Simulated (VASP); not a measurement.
Runs of VASP 6.6.1 on HoN. The structure is cubic, space group Fm-3m (No. 225). Conventional cell: a = 4.874 Å, b = 4.874 Å, c = 4.874 Å, α = 90.00°, β = 90.00°, γ = 90.00°. Ho (site symmetry m-3m) has 6 N at 2.44 Å within 3.2 Å. Within 3.2 Å of N (site symmetry m-3m) lie 6 Ho at 2.44 Å. 

```csv
spin,fixed moment (μB),pressure (GPa),moment (μB)
"collinear, ferromagnetic start",1.51,-3.8,1.51
"collinear, zero start",0.0,(a),0.00
"collinear, ferromagnetic start",5.28,-8.8,5.28
"collinear, ferromagnetic start",2.26,-5.0,2.26
"collinear, ferromagnetic start",6.04,(b),6.04
```

Alike in all rows: task single point; level LDA+U; potentials or basis VASP PAW PBE potentials, release 64 (Ho, N); Ho f U = 5.4 eV; cell as given; k mesh 8 × 8 × 8; cutoff (eV) 600; smearing fermi-dirac 0.1 eV.

**Question.** Fill in the values left out.

**Answer.** (a) -9.4; (b) -6.9.

Caveats: the magnetic or orbital state may not be the lowest; the cell stands under tension; the PAW data sets were made with another functional, which shifts forces and pressure a little; the total moment is fixed, so each spin has its own Fermi level and the state may be an excited one (at least some runs); the total moment is fixed, so each spin has its own Fermi level (at least some runs).

Timing: 5 timed runs behind this (LDA+U single point; inputs of 2 atoms) took 1.7 to 5.9 min of wall time each (median 3.6 min), on one MPI rank of various AMD EPYC and Intel Xeon processors. Launch command: `mpirun -np 1 vasp_std > vasp.out`. The hosts were shared with other jobs, which can slow a run.
